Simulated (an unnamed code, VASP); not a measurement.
# One calculation of Si, two programs

INCAR

```
ALGO     = Normal         # electronic algorithm
EDIFF    = 1E-6           # SCF threshold, eV
EDIFFG   = -0.04          # ionic threshold
ENCUT    = 600            # plane-wave cutoff, eV
GGA      = PE             # functional
IBRION   = 2              # ionic algorithm
ISIF     = 3              # what is computed and relaxed
ISMEAR   = 0              # smearing method
LASPH    = True           # aspherical terms in the spheres
LCHARG   = False          # write CHGCAR
LREAL    = False          # projectors in reciprocal space
LWAVE    = False          # write WAVECAR
NELM     = 100            # most SCF steps
NSW      = 90             # ionic steps
PREC     = Accurate       # precision mode
SIGMA    = 0.1            # smearing width, eV
```

File KPOINTS:

```
k-points
0
Gamma
  6 6 6
```

File POSCAR:

```
Si
1.0
    1.8402791900     -4.2519924700      0.0000000000
    1.8402791900      4.2519924700      0.0000000000
    0.0000000000      0.0000000000      3.2606844000
Si
3
Direct
    0.6780484600      0.3219515400      0.5000000000
    0.3219515400      0.6780484600      0.5000000000
    0.5000000000      0.5000000000      0.0000000000
```

Input for the unnamed code:

```yaml
crystal:
  lattice:
    - [1.84027919, -4.25199247, 0.0]
    - [1.84027919, 4.25199247, 0.0]
    - [0.0, 0.0, 3.2606844]
  atoms:
    - { symbol: Si, position: [0.67804846, 0.32195154, 0.5] }
    - { symbol: Si, position: [0.32195154, 0.67804846, 0.5] }
    - { symbol: Si, position: [0.5, 0.5, 0.0] }
basis:
  ecutwfc: 420
kpoints:
  mp_grid: { grid: [6, 6, 6] }
hamiltonian:
  xc: pbe
scf:
  occupations: { method: gaussian, width: 0.1 }
  lower_state_search: "off"
output:
  forces: true
  stress: true
  eigenvalues: true
relax:
  adjacent_minimum: "off"
  f_tol: 0.04
  max_steps: 70
  cell: { stress_tol: 0.4 }
```

Alike in both runs: task relaxation of cell and atoms; functional PBE; k mesh 6 × 6 × 6; occupations gaussian, width 0.1 eV; no spin polarisation.

```csv
,VASP,unnamed code
version,VASP 6.6.1,unnamed code
potentials or method,"VASP PAW PBE potentials, release 64 (Si), cutoff 600 eV","scalar-relativistic, plane waves, PAW"
valence electrons in the cell,12,12
```

|  | VASP | unnamed code | unnamed code less VASP |
| --- | --- | --- | --- |
| gap on the k mesh at the Fermi level, each at its own relaxed structure (eV) | none | none | - |
| relaxed volume (Å³/atom) | 20.56 | 20.53 | -0.031 |
| relaxed length of the cell vector where the two differ most in proportion (Å) | 3.617 | 3.608 | -0.0090 |

A gap of «none» marks a metal or a gap that the smearing closes.

Noted on VASP's run: the volume moved by over 15 %.

Run times:

- unnamed code: 10 s of wall time on 1 thread of an Intel Xeon Platinum 8488C (Sapphire Rapids), started by `dft run input.yaml --threads 1 --pin off --max-ram 2560MiB --backend cpu --events-out ev --progress --plain --runs-dir out`.

Each run was timed once on a host shared with other jobs, which can slow it. The unnamed code's time covers its whole relaxation, of 7 steps. The unnamed code was a development build. These times show the scale of the cost.
